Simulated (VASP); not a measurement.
Sr: single point with PBEsol

System: Sr, a slab with vacuum.

```
Sr
1.0
     4.19454    0.00000    0.00000
     0.00000    6.87853    0.00000
     0.00000    0.00000   24.68687
Sr
6
Direct
  0.00000 0.25000 0.30381
  0.00000 0.75000 0.40190
  0.50000 0.25000 0.45095
  0.50000 0.75000 0.54905
  0.00000 0.25000 0.59810
  0.00000 0.75000 0.69619
```

```
Program             : VASP 6.6.1
Task                : single point
Functional          : PBEsol
Potentials or basis : VASP PAW PBE potentials, release 64 (Sr_sv)
Cutoff              : 520 eV
k mesh              : 8 × 5 × 1
Occupations         : gaussian, width 0.1 eV
Spin                : no spin polarisation
```

```
Largest force          : 0.132 eV/Å
Band gap on the k mesh : zero (bands 30 and 31 overlap by 0.10 eV)
```

Forces on the atoms (eV/Å):
```
Sr   0.000  0.000  0.132
Sr   0.000  0.000 -0.041
Sr   0.000  0.000 -0.056
Sr   0.000  0.000  0.056
Sr   0.000  0.000  0.041
Sr   0.000  0.000 -0.132
```

Levels at points of the mesh, in eV from the Fermi level:
```
           k point  band 27  band 28  band 29  band 30  band 31  band 32  band 33  band 34
(0.00, 0.00, 0.00)    -1.82    -1.15    -0.82    -0.23     0.03     0.14     0.18     0.26
(0.50, 0.00, 0.00)    -1.00    -0.38    -0.16     0.05     0.08     0.14     0.20     0.21
```

Run time: 23 min on 1 thread of AMD EPYC 9R45 96-Core Processor (Zen 5) (shared host), peak memory 0.85 GiB.

Caveat: the PAW data sets were made with another functional, which shifts forces and pressure a little.
